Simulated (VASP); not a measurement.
# Au (Fm-3m) in VASP: further runs, part 2 of 2

VASP 6.6.1.

## 3. Electric field gradients, PBE

Contents of INCAR:

```
SYSTEM = Au
PREC = Accurate
ENCUT = 520
EDIFF = 1E-8
ISMEAR = -1
SIGMA = 0.03
LREAL = .False.
LASPH = .True.
NELM = 80
ALGO = Normal
ISIF = 2
LWAVE = .False.
LCHARG = .False.
GGA = PE
LEFG = .True.
NBANDS = 12
```

Contents of KPOINTS:

```
regular mesh
0
Gamma
  14 14 14
  0 0 0
```

Contents of POSCAR:

```
Au
1.0
    0.0000000000      2.0782666850      2.0782666850
    2.0782666850      0.0000000000      2.0782666850
    2.0782666850      2.0782666850      0.0000000000
Au
1
Direct
    0.0000000000      0.0000000000      0.0000000000
```

Potentials or basis: VASP PAW PBE potentials, release 64 (Au).

Launch:

```sh
> cat potpaw_PBE.64/Au/POTCAR > POTCAR
> mpirun -np 1 vasp_std > vasp.out
```

OUTCAR:

```text
SYSTEM = Au
   PREC = Accurate
   ENCUT = 520
   EDIFF = 1E-8
   ISMEAR = -1
   LREAL = .False.
   LASPH = .True.
   NELM = 80
   ISIF = 2
   GGA = PE

 ion  position               nearest neighbor table
   1  0.000  0.000  0.000-

  LATTYP: Found a face centered cubic cell.
 ALAT       =     4.1565333700

  Lattice vectors:

 A1 = (   0.0000000000,   2.0782666850,   2.0782666850)
 A2 = (   2.0782666850,   0.0000000000,   2.0782666850)
 A3 = (   2.0782666850,   2.0782666850,   0.0000000000)

Analysis of symmetry for initial positions (statically):
=====================================================================
 Subroutine PRICEL returns:
 Original cell was already a primitive cell.

 Routine SETGRP: Setting up the symmetry group for a
 face centered cubic supercell.

[... 541 lines left out ...]
  external PRESSURE =      -2.2225896 kB  Pullay stress =       0.0000000 kB

 VOLUME and BASIS-vectors are now :
 -----------------------------------------------------------------------------
  energy-cutoff  :      520.00
  volume of cell :       17.95
      direct lattice vectors                 reciprocal lattice vectors
     0.000000000  2.078266685  2.078266685    -0.240585101  0.240585101  0.240585101
     2.078266685  0.000000000  2.078266685     0.240585101 -0.240585101  0.240585101
     2.078266685  2.078266685  0.000000000     0.240585101  0.240585101 -0.240585101

 POSITION                                       TOTAL-FORCE (eV/Angst)
 -----------------------------------------------------------------------------------
      0.00000      0.00000      0.00000        -0.000000     -0.000000      0.000000
 -----------------------------------------------------------------------------------
    total drift:                               -0.000000      0.000000      0.000000

  FREE ENERGIE OF THE ION-ELECTRON SYSTEM (eV)
  ---------------------------------------------------
  free  energy   TOTEN  =        -3.2184307838 eV

  energy  without entropy=       -3.2177781216  energy(sigma->0) =       -3.21810445

 Electric field gradients (V/A^2)
---------------------------------------------------------------------
 ion       V_xx      V_yy      V_zz      V_xy      V_xz      V_yz
---------------------------------------------------------------------
   1      -0.000     0.000     0.000    -0.000    -0.000    -0.000
---------------------------------------------------------------------

 Electric field gradients after diagonalization (V/A^2)
 (convention: |V_zz| > |V_xx| > |V_yy|)
----------------------------------------------------------------------
 ion       V_xx      V_yy      V_zz     asymmetry (V_yy - V_xx)/ V_zz
----------------------------------------------------------------------
   1       0.000     0.000    -0.000       0.000
----------------------------------------------------------------------

           NMR quadrupolar parameters

 Cq : quadrupolar parameter    Cq=e*Q*V_zz/h
 eta: asymmetry parameters     (V_yy - V_xx)/ V_zz
 Q  : nuclear electric quadrupole moment in mb (millibarn)
----------------------------------------------------------------------
 ion       Cq(MHz)       eta       Q (mb)
----------------------------------------------------------------------
   1      -0.000       0.000       1.000
----------------------------------------------------------------------
```

OSZICAR:

```text
N       E                     dE             d eps       ncg     rms          rms(c)
DAV:   1     0.507008585338E+02    0.50701E+02   -0.55912E+03  2552   0.815E+02
DAV:   2    -0.274809727291E+01   -0.53449E+02   -0.50002E+02  2924   0.185E+02
DAV:   3    -0.347910927227E+01   -0.73101E+00   -0.73017E+00  2988   0.211E+01
DAV:   4    -0.348162018051E+01   -0.25109E-02   -0.25108E-02  3004   0.143E+00
DAV:   5    -0.348163965282E+01   -0.19472E-04   -0.19472E-04  3052   0.121E-01    0.799E+00
DAV:   6    -0.323619560300E+01    0.24544E+00   -0.69089E-01  2732   0.664E+00    0.519E+00
DAV:   7    -0.322027589770E+01    0.15920E-01   -0.56519E-02  2976   0.192E+00    0.262E+00
DAV:   8    -0.321844067626E+01    0.18352E-02   -0.12885E-03  2772   0.301E-01    0.253E-01
DAV:   9    -0.321842470804E+01    0.15968E-04   -0.92575E-06  3064   0.265E-02    0.142E-02
DAV:  10    -0.321843088462E+01   -0.61766E-05   -0.32119E-06  2900   0.175E-02    0.269E-03
DAV:  11    -0.321843081836E+01    0.66261E-07   -0.91347E-08  3040   0.229E-03    0.429E-04
DAV:  12    -0.321843078918E+01    0.29179E-07   -0.25903E-09  2036   0.475E-04    0.904E-05
DAV:  13    -0.321843078379E+01    0.53856E-08   -0.13235E-10  1588   0.113E-04
   1 F= -.32184308E+01 E0= -.32181045E+01  d E =-.652662E-03
```

stdout:

```text
POSCAR found type information on POSCAR Au
 POSCAR found :  1 types and       1 ions
 scaLAPACK will be used
 LDA part: xc-table for (Slater+PW92), standard interpolation
 POSCAR, INCAR and KPOINTS ok, starting setup
 FFT: planning ... GRIDC
 FFT: planning ... GRID_SOFT
 FFT: planning ... GRID
 WAVECAR not read
 entering main loop
ion   1
```

Wall time 25 s (1 thread of Intel Xeon 8259CL, shared host); peak memory 0.16 GiB.

What came out:

```
Free energy                             : -3.2184 eV
Pressure                                : -0.2 GPa
Band gap on the k mesh                  : zero (an odd number of electrons rules out a gap without spin polarisation)
Largest electric field gradient by atom : under 0.05 V/Å² on every atom
```

Levels at points of the mesh, in eV from the Fermi level:
```csv
k point,band 3,band 4,band 5,band 6,band 7,band 8,band 9,band 10
"(0.00, 0.00, 0.00)",-4.34,-4.34,-2.96,-2.96,14.66,18.36,18.36,18.36
"(0.50, 0.00, 0.00)",-4.37,-1.87,-1.87,-0.63,2.88,14.10,16.82,16.82
"(0.50, 0.50, 0.00)",-1.91,-1.57,-1.57,1.25,5.44,9.94,9.94,16.73
```

Caveat: spin-orbit coupling is left out, which moves the levels of the heavy elements.

## 4. Electric field gradients, PBE (16.88 Å³/atom)

This run uses another cell than the first one, of 16.88 Å³/atom.

Contents of INCAR:

```
ALGO     = Normal         # electronic algorithm
EDIFF    = 1E-8           # SCF threshold, eV
ENCUT    = 400            # plane-wave cutoff, eV
GGA      = PE             # functional
GGA_COMPAT= F            
ISIF     = 2              # what is computed and relaxed
ISMEAR   = -1             # smearing method
LASPH    = T              # aspherical terms in the spheres
LCHARG   = F              # write CHGCAR
LEFG     = T            
LREAL    = F              # projectors in reciprocal space
LWAVE    = F              # write WAVECAR
NBANDS   = 12             # bands
NELM     = 120            # most SCF steps
PREC     = Accurate       # precision mode
SIGMA    = 0.03           # smearing width, eV
```

Contents of KPOINTS:

```
k-points
0
Gamma
  14 14 14
```

Contents of POSCAR:

```
Au
1.0
    0.0000000000      2.0362020754      2.0362020754
    2.0362020754      0.0000000000      2.0362020754
    2.0362020754      2.0362020754      0.0000000000
Au
1
Direct
    0.0000000000      0.0000000000      0.0000000000
```

Potentials or basis: VASP PAW PBE potentials, release 64 (Au).

Launch:

```sh
> cat potpaw_PBE.64/Au/POTCAR > POTCAR
> mpirun -np 1 vasp_std > vasp.out
```

OUTCAR:

```text
EDIFF = 1E-8
   ENCUT = 400
   GGA = PE
   ISIF = 2
   ISMEAR = -1
   LASPH = T
   LREAL = F
   NELM = 120
   PREC = Accurate

 ion  position               nearest neighbor table
   1  0.000  0.000  0.000-

  LATTYP: Found a face centered cubic cell.
 ALAT       =     4.0724041508

  Lattice vectors:

 A1 = (   0.0000000000,   2.0362020754,   2.0362020754)
[... 565 lines left out ...]
 -----------------------------------------------------------------------------------
    total drift:                                0.000000      0.000000      0.000000

  FREE ENERGIE OF THE ION-ELECTRON SYSTEM (eV)
  ---------------------------------------------------
  free  energy   TOTEN  =        -3.1868152043 eV

  energy  without entropy=       -3.1862485599  energy(sigma->0) =       -3.18653188

 Electric field gradients (V/A^2)
---------------------------------------------------------------------
 ion       V_xx      V_yy      V_zz      V_xy      V_xz      V_yz
---------------------------------------------------------------------
   1       0.000     0.000    -0.000     0.000     0.000     0.000
---------------------------------------------------------------------

 Electric field gradients after diagonalization (V/A^2)
 (convention: |V_zz| > |V_xx| > |V_yy|)
----------------------------------------------------------------------
 ion       V_xx      V_yy      V_zz     asymmetry (V_yy - V_xx)/ V_zz
----------------------------------------------------------------------
   1      -0.000    -0.000     0.001       0.000
----------------------------------------------------------------------

           NMR quadrupolar parameters

 Cq : quadrupolar parameter    Cq=e*Q*V_zz/h
 eta: asymmetry parameters     (V_yy - V_xx)/ V_zz
 Q  : nuclear electric quadrupole moment in mb (millibarn)
----------------------------------------------------------------------
 ion       Cq(MHz)       eta       Q (mb)
----------------------------------------------------------------------
   1       0.000       0.000       1.000
----------------------------------------------------------------------
```

OSZICAR:

```text
N       E                     dE             d eps       ncg     rms          rms(c)
DAV:   1     0.381142767164E+02    0.38114E+02   -0.47009E+03  2808   0.646E+02
DAV:   2    -0.298169926528E+01   -0.41096E+02   -0.38702E+02  2968   0.161E+02
DAV:   3    -0.345095745370E+01   -0.46926E+00   -0.46904E+00  2992   0.162E+01
DAV:   4    -0.345257747905E+01   -0.16200E-02   -0.16200E-02  2992   0.111E+00
DAV:   5    -0.345258941971E+01   -0.11941E-04   -0.11941E-04  3016   0.897E-02    0.969E+00
DAV:   6    -0.320927457893E+01    0.24331E+00   -0.63014E-01  2668   0.646E+00    0.610E+00
DAV:   7    -0.318906266058E+01    0.20212E-01   -0.71280E-02  2948   0.219E+00    0.277E+00
DAV:   8    -0.318682077993E+01    0.22419E-02   -0.19668E-03  2740   0.368E-01    0.264E-01
DAV:   9    -0.318680995509E+01    0.10825E-04   -0.86826E-06  3036   0.256E-02    0.149E-02
DAV:  10    -0.318681515140E+01   -0.51963E-05   -0.23477E-06  2984   0.143E-02    0.104E-03
DAV:  11    -0.318681521274E+01   -0.61341E-07   -0.61768E-08  3008   0.187E-03    0.534E-04
DAV:  12    -0.318681520433E+01    0.84063E-08   -0.18031E-09  1936   0.397E-04
   1 F= -.31868152E+01 E0= -.31865319E+01  d E =-.566644E-03
```

Run time: 9.1 s. Hardware: 1 thread of Intel Xeon Platinum 8375C at 2.90GHz (Ice Lake), shared host; peak memory 0.13 GiB.

Results:

- Free energy: -3.1868 eV
- Pressure: 10.2 GPa
- Band gap on the k mesh: zero (an odd number of electrons rules out a gap without spin polarisation)
- Largest electric field gradient by atom: under 0.05 V/Å² on every atom

Caveat: the cell stands under pressure; spin-orbit coupling is left out, which moves the levels of the heavy elements.
